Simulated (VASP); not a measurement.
# Si2W (I4/mmm) in VASP: settings compared, part 3 of 3

VASP 6.6.1. The steps go on from the part before.

## (5) Single point, PBEsol

This run uses another cell than the first one, of 13.36 Å³/atom.

File INCAR:

```
SYSTEM = Si2W
PREC = Accurate
ENCUT = 520
EDIFF = 1E-7
ISMEAR = -1
SIGMA = 0.05
LREAL = .FALSE.
LASPH = .TRUE.
NELM = 60
ALGO = Normal
ISIF = 2
LWAVE = .FALSE.
LCHARG = .TRUE.
GGA = PS
LELF = .TRUE.
LVHAR = .TRUE.
NBANDS = 18
```

File KPOINTS:

```
regular mesh
0
G
  12 12 12
  0 0 0
```

File POSCAR:

```
Si2W
1.0
   -1.6010876730      1.6010876730      3.9087335624
    1.6010876730     -1.6010876730      3.9087335624
    1.6010876730      1.6010876730     -3.9087335624
W Si
1 2
Direct
    0.0000000000      0.0000000000      0.0000000000
    0.6655466923      0.6655466923      0.0000000000
    0.3344533077      0.3344533077      0.0000000000
```

Potentials or basis: VASP PAW PBE potentials, release 64 (W_sv, Si).

On the command line:

```console
cat potpaw_PBE.64/W_sv/POTCAR potpaw_PBE.64/Si/POTCAR > POTCAR
mpirun -np 1 vasp_std > vasp.out
```

OUTCAR:

```text
SYSTEM = Si2W
   PREC = Accurate
   ENCUT = 520
   EDIFF = 1E-7
   ISMEAR = -1
   LREAL = .FALSE.
   LASPH = .TRUE.
   NELM = 60
   ISIF = 2
   GGA = PS

 ion  position               nearest neighbor table
   1  0.000  0.000  0.000-   2 2.61   2 2.61   3 2.61   3 2.61   2 2.61   2 2.61   3 2.61   3 2.61
                             2 2.61   3 2.61
   2  0.666  0.666  0.000-   3 2.59   1 2.61   1 2.61   1 2.61   1 2.61   1 2.61   3 2.62   3 2.62
                             3 2.62   3 2.62
   3  0.334  0.334  0.000-   2 2.59   1 2.61   1 2.61   1 2.61   1 2.61   1 2.61   2 2.62   2 2.62
                             2 2.62   2 2.62

  LATTYP: Found a body centered tetragonal cell.
 ALAT       =     3.2021753460
 C/A-ratio  =     2.4412988922

  Lattice vectors:

 A1 = (  -1.6010876730,   1.6010876730,   3.9087335624)
 A2 = (   1.6010876730,  -1.6010876730,   3.9087335624)
 A3 = (   1.6010876730,   1.6010876730,  -3.9087335624)

Analysis of symmetry for initial positions (statically):
=====================================================================
 Subroutine PRICEL returns:
 Original cell was already a primitive cell.

 Routine SETGRP: Setting up the symmetry group for a
 body centered tetragonal supercell.

 Subroutine GETGRP returns: Found 16 space group operations
 (whereof 16 operations were pure point group operations)
 out of a pool of 16 trial point group operations.

The static configuration has the point symmetry D_4h.

Analysis of symmetry for dynamics (positions and initial velocities):
=====================================================================
 Subroutine PRICEL returns:
 Original cell was already a primitive cell.

 Routine SETGRP: Setting up the symmetry group for a
 body centered tetragonal supercell.

 Subroutine GETGRP returns: Found 16 space group operations
 (whereof 16 operations were pure point group operations)
 out of a pool of 16 trial point group operations.

The dynamic configuration has the point symmetry D_4h.

 Subroutine INISYM returns: Found 16 space group operations
[... 120 lines left out ...]
  volume/ion in A,a.u.               =      13.36        90.16
  Fermi-wavevector in a.u.,A,eV,Ry     =   1.340418  2.533023 24.445870  1.796721
  Thomas-Fermi vector in A             =   2.468733
   LORBIT       =      0    0 simple, 1 ext, 2 COOP (PROOUT), +10 PAW based schemes
   GGA     = PS    functional components
   LHFCALC =     F    Hartree Fock is set to
   AEXX    =    0.0000 exact exchange contribution
   IVDW    =     0    specifies the selected vdW correction
   LEPSILON=     F    determine dielectric tensor
   LRPA    =     F    only Hartree local field effects (RPA)
 non-spin polarized calculation
  energy-cutoff  :      520.00
  volume of cell :       40.08
 maximum number of plane-waves:      1104
 NGX is ok and might be reduce to    36

 number of electron      21.9999999 magnetization

 Free energy of the ion-electron system (eV)
  ---------------------------------------------------
  ext. energy  EPLUGINS =         0.00000000
  ---------------------------------------------------
  free energy    TOTEN  =       -26.64074531 eV

  energy without entropy =      -26.63888023  energy(sigma->0) =      -26.63981277

 E-fermi :  12.0092     XC(G=0): -12.6486

 val. band max:       11.9571594346   @ k =  -0.3333  -0.4167   0.3333
 cond. band min:      12.0234161192   @ k =  -0.4167  -0.4167   0.3333
 fundamental gap:      0.0662566845
 Fermi energy:        12.0091853370

 k-point     1 :       0.0000    0.0000    0.0000
  band No.  band energies     occupation
      1     -61.8009      2.00000
      2     -26.0749      2.00000
      3     -26.0469      2.00000
      4     -26.0469      2.00000
      5      -2.1588      2.00000
      6       5.0679      2.00000
[... 481 lines left out ...]
      5       0.9543      2.00000
      6       3.6375      2.00000
[... 10 lines left out ...]
     17      19.1298      0.00000
     18      20.4242      0.00000

 [... further k-points ...]

------------------------ aborting loop because EDIFF is reached ----------------------------------------

  FORCE on cell =-STRESS in cart. coord.  units (eV):
  Direction    XX          YY          ZZ          XY          YZ          ZX
  --------------------------------------------------------------------------------------
  -------------------------------------------------------------------------------------
  Total        0.0903833      0.0903833      0.0770595      0.0000000     -0.0000000     -0.0000000
  in kB        3.6130380      3.6130380      3.0804229      0.0000000     -0.0000000     -0.0000000
  external PRESSURE =       3.4354996 kB  Pullay stress =       0.0000000 kB

 VOLUME and BASIS-vectors are now :
 -----------------------------------------------------------------------------
  energy-cutoff  :      520.00
  volume of cell :       40.08
      direct lattice vectors                 reciprocal lattice vectors
    -1.601087673  1.601087673  3.908733562     0.000000000  0.312287708  0.127918670
     1.601087673 -1.601087673  3.908733562     0.312287708  0.000000000  0.127918670
     1.601087673  1.601087673 -3.908733562     0.312287708  0.312287708  0.000000000

 POSITION                                       TOTAL-FORCE (eV/Angst)
 -----------------------------------------------------------------------------------
      0.00000      0.00000      0.00000        -0.000000     -0.000000      0.000000
      0.00000      0.00000      5.20289        -0.000000     -0.000000      0.008968
      0.00000      0.00000      2.61458         0.000000      0.000000     -0.008968
 -----------------------------------------------------------------------------------
    total drift:                               -0.000000      0.000000     -0.000000

  FREE ENERGIE OF THE ION-ELECTRON SYSTEM (eV)
  ---------------------------------------------------
  free  energy   TOTEN  =       -26.6407453061 eV

  energy  without entropy=      -26.6388802267  energy(sigma->0) =      -26.63981277
```

It took 74 s on 1 thread of Intel Xeon 6975P-C (Granite Rapids), shared host; peak memory 0.27 GiB.

Results:

* Free energy: -26.6407 eV
* Pressure: 0.3 GPa
* Largest force: 0.009 eV/Å
* Band gap on the k mesh: zero (bands 11 and 12 overlap by 1.34 eV)

Forces in eV/Å, atoms in the order of the input:
```
W    0.000  0.000  0.000
Si   0.000  0.000  0.009
Si   0.000  0.000 -0.009
```

Caveat: the PAW data sets were made with another functional, which shifts forces and pressure a little; spin-orbit coupling is left out, which moves the levels of the heavy elements.

## (6) The runs side by side

| task | level | cell | cutoff (eV) | gap on the mesh (eV) | pressure (GPa) | relaxed volume (Å³/atom) |
| --- | --- | --- | --- | --- | --- | --- |
| relaxation of cell and atoms | RPBE | relaxed from a = 4.527 Å, angles 138.4, 138.4, 60.3°, 3 atoms, atomic positions A | 600 | none | 0.1 | 13.82 |
| relaxation of cell and atoms | revPBE | relaxed from a = 4.527 Å, angles 138.4, 138.4, 60.3°, 3 atoms, atomic positions A | 600 | none | 0.1 | 13.78 |
| relaxation of cell and atoms | BLYP | relaxed from a = 4.527 Å, angles 138.4, 138.4, 60.3°, 3 atoms, atomic positions A | 600 | none | 0.0 | 14.37 |
| single point | PBEsol | a = 4.517 Å, angles 138.5, 138.5, 60.2°, 3 atoms, atomic positions B | 520 | none | 0.3 | - |

Alike in all rows: potentials or basis VASP PAW PBE potentials, release 64 (W_sv, Si); no spin polarisation; k mesh 12 × 12 × 12; smearing fermi-dirac 0.05 eV.

Caveats: the PAW data sets were made with another functional, which shifts forces and pressure a little; spin-orbit coupling is left out, which moves the levels of the heavy elements.

Total energies depend on the potentials used, so only differences within one code and one set of settings carry meaning.

The gap in the log of VASP goes by the Fermi energy; the results here count the filled bands.